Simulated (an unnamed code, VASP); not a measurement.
# Two plane-wave programs on TlPt

The input INCAR:

```
  ALGO = Normal
  EDIFF = 1E-7
  ENCUT = 520
  GGA = PS
  ISIF = 2
  ISMEAR = 0
  LASPH = True
  LCHARG = False
  LREAL = False
  LWAVE = False
  NBANDS = 44
  NELM = 80
  PREC = Accurate
  SIGMA = 0.1
```

The input KPOINTS:

```
k-points
0
Gamma
  3 3 6
```

POSCAR

```
TlPt
1.0
    6.7580001391      0.0000000000      0.0000000000
   -3.3790000695      5.8525997992      0.0000000000
    0.0000000000      0.0000000000      3.8517080000
Tl Pt
3 3
Direct
    0.0000000000      0.5000000000      0.0000000000
    0.5000000000      0.0000000000      0.0000000000
    0.5000000000      0.5000000000      0.0000000000
    0.0000000000      0.0000000000      0.0000000000
    0.6666666700      0.3333333300      0.5000000000
    0.3333333300      0.6666666700      0.5000000000
```

Input for the unnamed code:

```yaml
crystal:
  lattice:
    - [6.7580001391, 0.0, 0.0]
    - [-3.3790000695, 5.8525997992, 0.0]
    - [0.0, 0.0, 3.851708]
  atoms:
    - { symbol: Tl, position: [0.0, 0.5, 0.0] }
    - { symbol: Tl, position: [0.5, 0.0, 0.0] }
    - { symbol: Tl, position: [0.5, 0.5, 0.0] }
    - { symbol: Pt, position: [0.0, 0.0, 0.0] }
    - { symbol: Pt, position: [0.66666667, 0.33333333, 0.5] }
    - { symbol: Pt, position: [0.33333333, 0.66666667, 0.5] }
basis:
  ecutwfc: 420
kpoints:
  mp_grid: { grid: [3, 3, 6] }
hamiltonian:
  xc: pbesol
scf:
  occupations: { method: gaussian, width: 0.1 }
output:
  forces: true
  stress: true
  eigenvalues: true
```

Alike in both runs: task single point; functional PBEsol; k mesh 3 × 3 × 6; occupations gaussian, width 0.1 eV; no spin polarisation.

```csv
,VASP,unnamed code
version,VASP 6.6.1,unnamed code
potentials or method,"VASP PAW PBE potentials, release 64 (Tl_d, Pt)","scalar-relativistic, plane waves, PAW"
plane-wave cutoff (eV),520,420
valence electrons in the cell,69,93
```

```csv
,VASP,unnamed code,unnamed code less VASP
gap on the k mesh at the Fermi level (eV),none,none,-
pressure (GPa),-4.7,-4.6,+0.01
"traceless stress, the component that is largest in VASP (GPa)",-0.10,-0.08,+0.020
```

VASP's potentials were made for PBE, not for PBEsol. A gap of «none» marks a metal or a gap that the smearing closes. With one functional, cell and mesh, what is left measures potentials, basis and numerics. VASP's potentials hold 69 valence electrons a cell and the unnamed code's 93, so a difference there can come from the potentials and not from the codes.

Spin-orbit coupling is off throughout.

Run times:

- unnamed code: 1.5 s of wall time on 2 threads of an Intel Xeon 6975P-C (Granite Rapids), started by `dft run input.yaml --threads 2 --pin off --max-ram 5120MiB --backend cpu --events-out ev --progress --plain --runs-dir out`.

Each time is that of a single run on a host shared with other jobs, which can slow it. A time includes anything else that the run computed. The unnamed code was a development build. These times show the scale of the cost.
